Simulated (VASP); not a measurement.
Runs of VASP 6.6.1 on CsCl. The structure is that of space group Fm-3m (No. 225), or close to it. The cells are those of the table. 

```csv
task,cell,cutoff (eV),gap on the mesh (eV),pressure (GPa)
electric field gradients,"a = 4.997 Å, angles 60.0°, 2 atoms",400,4.43,-1.9
single point,"a = 4.997 Å, angles 60.0°, 2 atoms",500,4.43,-1.9
single point,"a = 4.897 Å, angles 60.0°, 2 atoms",500,4.58,-1.3
electric field gradients,"a = 4.897 Å, angles 60.0°, 2 atoms",400,4.58,-1.3
single point,"a = 5.061 Å, angles 60.0°, 2 atoms",500,4.33,-2.2
electric field gradients,"a = 4.947 Å, angles 60.0°, 2 atoms",400,4.50,(a)
electric field gradients,"a = 5.061 Å, angles 60.0°, 2 atoms",400,4.33,-2.2
```

Alike in all rows: level LDA; potentials or basis VASP PAW LDA potentials, release 64 (Cs_sv, Cl); no spin polarisation; k mesh 6 × 6 × 6; smearing fermi-dirac 0.02 eV.

Q: Estimate the missing entries.

A: (a) -1.6.

Caveats: spin-orbit coupling is left out, which moves the levels of the heavy elements.

A k mesh can miss the band edges, and the runs leave out spin-orbit coupling on Cs.

Cost: 7 timed runs behind this (inputs of 2 atoms) needed 10 to 22 s of wall time each (median 15 s), on one MPI rank of Intel Xeon Platinum 8259CL (Skylake/Cascade Lake). Launch command: `mpirun -np 1 vasp_std > vasp.out`. The hosts were shared with other jobs, which can slow a run.
